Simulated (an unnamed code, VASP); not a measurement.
TiH3Br in VASP and in the unnamed code

```
Ti H Br
1.0
     5.24215    0.00000    0.00000
    -2.62107    4.53983    0.00000
     0.00000    0.00000    5.49365
Ti H Br
2 6 2
Direct
  0.00000 0.00000 0.50000
  0.00000 0.00000 0.00000
  0.86608 0.73217 0.75001
  0.26783 0.13392 0.75001
  0.13392 0.86608 0.24999
  0.86608 0.13392 0.75001
  0.73217 0.86608 0.24999
  0.13392 0.26783 0.24999
  0.66667 0.33333 0.25002
  0.33333 0.66667 0.74998
```

Change from the starting cell: species swapped into the CsCuCl3 type (P6_3/mmc, No. 194).

Alike in both runs: functional PBE; k mesh 6 × 6 × 4; occupations gaussian, width 0.1 eV; collinear spin.

The unnamed code relaxed the structure, and its values are those at the end. VASP's run is a single point on that final structure, the one shown.

|  | VASP | unnamed code |
| --- | --- | --- |
| version | VASP 6.6.1 | unnamed code |
| potentials or method | VASP PAW PBE potentials, release 64 (Ti_sv, H, Br) | scalar-relativistic, plane waves, PAW |
| plane-wave cutoff (eV) | 520 | 420 |
| valence electrons in the cell | 44 | 44 |

```csv
,VASP,unnamed code,unnamed code less VASP
gap on the k mesh at the Fermi level (eV),none,none,-
pressure (GPa),0.0,0.0,+0.04
rms of the force components (eV/Å),0.003,0.001,-0.0019
net moment per atom (μB),0.00,0.00,0.000
```

A gap of «none» marks a metal or a gap that the smearing closes. The unnamed code's warnings: seeded moment not kept.

Run times:

|  | VASP | unnamed code |
| --- | --- | --- |
| wall time | not given | 108 s |
| run on | 1 core | 1 thread |
| processor | Intel Xeon 6975P-C (Granite Rapids) | Intel Xeon Platinum 8488C (Sapphire Rapids) |
| launch command | `mpirun -np 1 vasp_std > vasp.out` | `dft run input.yaml --threads 1 --pin off --max-ram 2560MiB --backend cpu --events-out ev --progress --plain --runs-dir out` |

Each time is that of a single run on a shared host, so it is rough. The unnamed code's time covers its whole relaxation, of 8 steps. The unnamed code was a development build.
